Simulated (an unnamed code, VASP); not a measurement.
**One calculation of ZrTeSe, two programs**

```
Zr Se Te
1.0
     3.82743    0.00000    0.00000
    -1.91372    3.31466    0.00000
     0.00000    0.00000   31.62931
Zr Se Te
1 1 1
Direct
  0.33333 0.66667 0.28868
  0.66667 0.33333 0.33785
  0.66667 0.33333 0.22711
```

Alike in both runs: task single point; functional HSE06; k mesh 6 × 6 × 1; no spin polarisation.

|  | VASP | unnamed code |
| --- | --- | --- |
| version | VASP 6.6.1 | unnamed code |
| potentials or method | VASP PAW PBE potentials, release 64 (Zr_sv, Se, Te) | plane waves, PAW |
| plane-wave cutoff (eV) | 520 | 420 |
| occupations | gaussian, width 0.01 eV | fixed |
| valence electrons in the cell | 24 | 44 |

|  | VASP | unnamed code | unnamed code less VASP |
| --- | --- | --- | --- |
| gap on the k mesh at the Fermi level (eV) | 1.06 | 1.05 | -0.010 |
| rms of the force components (eV/Å) | 0.089 | 0.082 | -0.0071 |

Atom by atom the forces differ by 0.007 eV/Å (rms over components). VASP's potentials hold 24 valence electrons a cell and the unnamed code's 44, so a difference there can come from the potentials and not from the codes. The unnamed code's warnings: stress exchange threshold loose, stress scf threshold loose.

Spin-orbit coupling is off throughout.

Cost of the runs:

|  | VASP | unnamed code |
| --- | --- | --- |
| wall time | not given | 127 s |
| run on | 1 core | 2 threads |
| processor | virtual AMD Turin | AMD EPYC 7R13 (Zen 3) |
| GPUs | none | 1 NVIDIA H100 GPU |
| launch command | `mpirun -np 1 vasp_std > vasp.out` | not recorded |

Each time is that of a single run on a shared host, so it is rough. A time includes anything else that the run computed. The unnamed code was a development build.
